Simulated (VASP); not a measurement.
# HfN in VASP: further runs, part 2 of 2

VASP 6.6.1. Earlier steps stand in the parts before.

**3. Single point, PBEsol**

INCAR reads:

```
SYSTEM = HfN
PREC = Accurate
ENCUT = 520
EDIFF = 1E-7
ISMEAR = 0
SIGMA = 0.1
LREAL = .False.
LASPH = .True.
NELM = 80
ALGO = Normal
ISIF = 2
LWAVE = .False.
LCHARG = .True.
LDIPOL = .True.
IDIPOL = 3
DIPOL = 0.5 0.5 0.500
GGA = PS
LVHAR = .True.
LVACPOTAV = .True.
NBANDS = 66
KPAR = 2
```

KPOINTS reads:

```
regular mesh
0
Gamma
  11 8 1
  0 0 0
```

POSCAR reads:

```
HfN
1.0
    3.1830776068      0.0000000000      0.0000000000
    0.0000000000      4.5015515216      0.0000000000
    0.0000000000      0.0000000000     24.5492328204
Hf N
7 7
Direct
    0.5000000000      0.0000000000      0.3090752099
    0.0000000000      0.5000000000      0.3676281660
    0.5000000000      0.0000000000      0.4342363470
    0.0000000000      0.5000000000      0.4999999998
    0.5000000000      0.0000000000      0.5657636566
    0.0000000000      0.5000000000      0.6323718327
    0.5000000000      0.0000000000      0.6909247853
    0.5000000000      0.5000000000      0.3091248702
    0.0000000000      0.0000000000      0.3689064101
    0.5000000000      0.5000000000      0.4360191624
    0.0000000000      0.0000000000      0.5000000019
    0.5000000000      0.5000000000      0.5639808359
    0.0000000000      0.0000000000      0.6310935933
    0.5000000000      0.5000000000      0.6908751287
```

Potentials or basis: VASP PAW PBE potentials, release 64 (Hf_pv, N).

Run with:

```console
$ cat potpaw_PBE.64/Hf_pv/POTCAR potpaw_PBE.64/N/POTCAR > POTCAR
$ mpirun -np 2 vasp_std > vasp.out
```

OUTCAR:

```text
SYSTEM = HfN
   PREC = Accurate
   ENCUT = 520
   EDIFF = 1E-7
   ISMEAR = 0
   LREAL = .False.
   LASPH = .True.
   NELM = 80
   ISIF = 2
   GGA = PS

 ion  position               nearest neighbor table
   1  0.500  0.000  0.309-   9 2.17   9 2.17   8 2.25   8 2.25   3 3.07   2 3.11   2 3.11   2 3.11
                             2 3.11
   2  0.000  0.500  0.368-   8 2.14   8 2.14   9 2.25   9 2.25  10 2.31  10 2.31   1 3.11   1 3.11
                             1 3.11   1 3.11   3 3.21   3 3.21   3 3.21   3 3.21   4 3.25
   3  0.500  0.000  0.434-  10 2.25  10 2.25   9 2.26   9 2.26  11 2.27  11 2.27   1 3.07   4 3.19
[... 1866 lines left out ...]
     0.000000000  4.501551522  0.000000000     0.000000000  0.222145630  0.000000000
     0.000000000  0.000000000 24.549232820     0.000000000  0.000000000  0.040734470

 POSITION                                       TOTAL-FORCE (eV/Angst)
 -----------------------------------------------------------------------------------
      1.59154      0.00000      7.58756        -0.000000      0.000000      0.096772
      0.00000      2.25078      9.02499        -0.000000      0.000000     -0.003547
      1.59154      0.00000     10.66017        -0.000000      0.000000     -0.014976
      0.00000      2.25078     12.27462        -0.000000      0.000000     -0.000000
      1.59154      0.00000     13.88906        -0.000000      0.000000      0.014976
      0.00000      2.25078     15.52424         0.000000      0.000000      0.003547
      1.59154      0.00000     16.96167         0.000000     -0.000000     -0.096772
      1.59154      2.25078      7.58878        -0.000000      0.000000      0.075591
      0.00000      0.00000      9.05637        -0.000000      0.000000     -0.009550
      1.59154      2.25078     10.70394        -0.000000      0.000000     -0.013012
      0.00000      0.00000     12.27462        -0.000000      0.000000     -0.000000
      1.59154      2.25078     13.84530        -0.000000     -0.000000      0.013012
      0.00000      0.00000     15.49286         0.000000      0.000000      0.009550
      1.59154      2.25078     16.96045        -0.000000      0.000000     -0.075591
 -----------------------------------------------------------------------------------
    total drift:                                0.000000      0.000000     -0.000012

  FREE ENERGIE OF THE ION-ELECTRON SYSTEM (eV)
  ---------------------------------------------------
  free  energy   TOTEN  =      -155.5179277109 eV

  energy  without entropy=     -155.4789461860  energy(sigma->0) =     -155.49843695

 vacuum level on the upper side and lower side of the slab         5.339         5.339
```

OSZICAR:

```text
N       E                     dE             d eps       ncg     rms          rms(c)
DAV:   1     0.713801891132E+03    0.71380E+03   -0.57018E+04  4584   0.144E+03
DAV:   2    -0.107138807295E+03   -0.82094E+03   -0.79699E+03  4844   0.390E+02
DAV:   3    -0.176247464493E+03   -0.69109E+02   -0.67983E+02  4792   0.928E+01
[... 26 lines left out ...]
DAV:  30    -0.155517926484E+03   -0.20844E-05   -0.23200E-07  3104   0.194E-03    0.102E-03
DAV:  31    -0.155517927129E+03   -0.64474E-06   -0.63852E-08  2920   0.883E-04    0.174E-03
DAV:  32    -0.155517927577E+03   -0.44850E-06   -0.30913E-08  2792   0.635E-04    0.512E-04
DAV:  33    -0.155517927702E+03   -0.12514E-06   -0.18433E-08  2784   0.532E-04    0.735E-04
DAV:  34    -0.155517927711E+03   -0.85674E-08   -0.31450E-09  2458   0.258E-04
   1 F= -.15551793E+03 E0= -.15549844E+03  d E =-.389815E-01
```

It took 15 min on 2 MPI ranks of Intel Xeon Platinum 8124M at 3.00GHz (Skylake/Cascade Lake), shared host; peak memory 0.74 GiB.

What came out:

```yaml
Free_energy: -155.5179 eV
Largest_force: 0.097 eV/Å
Band_gap_on_the_k_mesh: zero (an odd number of electrons rules out a gap without spin polarisation)
```

Forces on the atoms (eV/Å):
```
Hf   0.000  0.000  0.097
Hf   0.000  0.000 -0.004
Hf   0.000  0.000 -0.015
Hf   0.000  0.000  0.000
Hf   0.000  0.000  0.015
Hf   0.000  0.000  0.004
Hf   0.000  0.000 -0.097
N    0.000  0.000  0.076
N    0.000  0.000 -0.010
N    0.000  0.000 -0.013
N    0.000  0.000  0.000
N    0.000  0.000  0.013
N    0.000  0.000  0.010
N    0.000  0.000 -0.076
```

Caveat: the PAW data sets were made with another functional, which shifts forces and pressure a little; spin-orbit coupling is left out, which moves the levels of the heavy elements; an odd number of electrons without spin polarisation forces a metal; a magnetic or distorted state may lie lower.
